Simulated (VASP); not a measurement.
Input of a VASP 6.6.1 run:

The input INCAR:

```
  PREC = Accurate
  ENCUT = 500
  EDIFF = 1E-7
  ISMEAR = 0
  SIGMA = 0.01
  LREAL = False
  LASPH = True
  NELM = 120
  ALGO = Normal
  ISIF = 3
  LWAVE = False
  LCHARG = False
  GGA = PE
  IBRION = 2
  NSW = 80
  EDIFFG = -0.01
  PSTRESS = 60.0
  GGA_COMPAT = False
  NELMIN = 4
```

Contents of KPOINTS:

```
regular mesh
0
Gamma
  6 6 6
```

POSCAR

```
Ge
1.0
    0.0000000000      2.8289100000      2.8289100000
    2.8289100000      0.0000000000      2.8289100000
    2.8289100000      2.8289100000      0.0000000000
Ge
2
Direct
    0.0000000000      0.0000000000      0.0000000000
    0.2500000000      0.2500000000      0.2500000000
```

Potentials or basis: VASP PAW PBE potentials, release 64 (Ge_d).

Run with:

```bash
$ cat potpaw_PBE.64/Ge_d/POTCAR > POTCAR
$ mpirun -np 1 vasp_std > vasp.out
```

Estimate the band gap on the k mesh.

0.28 eV (least direct gap 0.33 eV).

Estimate the space group after relaxing (to 0.1 Å).

Fd-3m (No. 227).

What does it give for the relaxed cell?

a = 3.959 Å, b = 3.959 Å, c = 3.959 Å, α = 60.00°, β = 60.00°, γ = 60.00°.

Final structure:
```cif
data_structure
_symmetry_space_group_name_H-M 'P 1'
_symmetry_Int_Tables_number 1
_cell_length_a 3.9591
_cell_length_b 3.9591
_cell_length_c 3.9591
_cell_angle_alpha 60.000
_cell_angle_beta 60.000
_cell_angle_gamma 60.000
_cell_volume 43.88
loop_
_atom_site_label
_atom_site_type_symbol
_atom_site_fract_x
_atom_site_fract_y
_atom_site_fract_z
_atom_site_occupancy
Ge1 Ge 0.00000 0.00000 0.00000 1
Ge2 Ge 0.25000 0.25000 0.25000 1
```

Caveat: the cell is relaxed towards a set pressure, so the run minimises the enthalpy, not the energy. A k mesh can miss the band edges.

Run time: the PBE cell relaxation behind this (2 atoms in its input) took 34 s of wall time on one MPI rank of Intel Xeon (Emerald Rapids). The host was shared with other jobs.
